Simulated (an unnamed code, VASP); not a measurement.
One calculation of WBr2Cl2, two programs

Contents of INCAR:

```
PREC = Accurate
ENCUT = 600
EDIFF = 1E-6
ISMEAR = 0
SIGMA = 0.1
LREAL = False
LASPH = True
NELM = 60
ALGO = Normal
ISIF = 3
LWAVE = False
LCHARG = False
GGA = PE
IVDW = 12
IBRION = 2
NSW = 90
EDIFFG = -0.04
```

The input KPOINTS:

```
Automatic mesh
0
Gamma
  4 4 4
```

POSCAR

```
WBr2Cl2
1.0
    2.0044338000     -8.8664125200      0.0000000000
    2.0044338000      8.8664125200      0.0000000000
    0.0000000000      0.0000000000      4.1762424100
W Br Cl
1 2 2
Direct
    0.0000000000      0.0000000000      0.0000000000
    0.1611816600      0.8388183400      0.0000000000
    0.8388183400      0.1611816600      0.0000000000
    0.0000000000      0.0000000000      0.5000000000
    0.5000000000      0.5000000000      0.0000000000
```

Input for the unnamed code:

```yaml
crystal:
  lattice:
    - [2.0044338, -8.86641252, 0.0]
    - [2.0044338, 8.86641252, 0.0]
    - [0.0, 0.0, 4.17624241]
  atoms:
    - { symbol: W, position: [0.0, 0.0, 0.0] }
    - { symbol: Br, position: [0.16118166, 0.83881834, 0.0] }
    - { symbol: Br, position: [0.83881834, 0.16118166, 0.0] }
    - { symbol: Cl, position: [0.0, 0.0, 0.5] }
    - { symbol: Cl, position: [0.5, 0.5, 0.0] }
basis:
  ecutwfc: 420
kpoints:
  mp_grid: { grid: [4, 4, 4] }
hamiltonian:
  xc: pbe
  dispersion: d3bj
scf:
  occupations: { method: gaussian, width: 0.1 }
  lower_state_search: "off"
output:
  forces: true
  stress: true
  eigenvalues: true
relax:
  adjacent_minimum: "off"
  f_tol: 0.04
  max_steps: 70
  cell: { stress_tol: 0.4 }
```

Alike in both runs: task relaxation of cell and atoms; functional PBE; dispersion D3(BJ); k mesh 4 × 4 × 4; occupations gaussian, width 0.1 eV; no spin polarisation.

|  | VASP | unnamed code |
| --- | --- | --- |
| version | VASP 6.6.1 | unnamed code |
| potentials or method | VASP PAW PBE potentials, release 64 (W_sv, Br, Cl) | scalar-relativistic, plane waves, PAW |
| plane-wave cutoff (eV) | 600 | 420 |
| valence electrons in the cell | 42 | 42 |

|  | VASP | unnamed code | unnamed code less VASP |
| --- | --- | --- | --- |
| gap on the k mesh at the Fermi level, each at its own relaxed structure (eV) | none | none | - |
| relaxed volume (Å³/atom) | 34.26 | 34.56 | +0.304 |
| relaxed length of the cell vector where the two differ most in proportion (Å) | 7.964 | 8.049 | +0.0847 |

A gap of «none» marks a metal or a gap that the smearing closes.

The k mesh is coarse, so the values compare programs but aren't converged. Spin-orbit coupling is off throughout. Noted on VASP's run: the volume moved by over 15 %.

Time and hardware:

|  | unnamed code | VASP |
| --- | --- | --- |
| wall time | 85 s | not given |
| run on | 1 thread | 1 core |
| processor | Arm Neoverse N1 | Intel Xeon Platinum 8488C (Sapphire Rapids) |
| launch command | `dft run input.yaml --threads 1 --pin off --max-ram 2560MiB --backend cpu --events-out ev --progress --plain --runs-dir out` | `mpirun -np 1 vasp_std > vasp.out` |

Each run was timed once on a shared host, so it is rough. The unnamed code's time covers its whole relaxation, of 7 steps. The unnamed code was a development build.
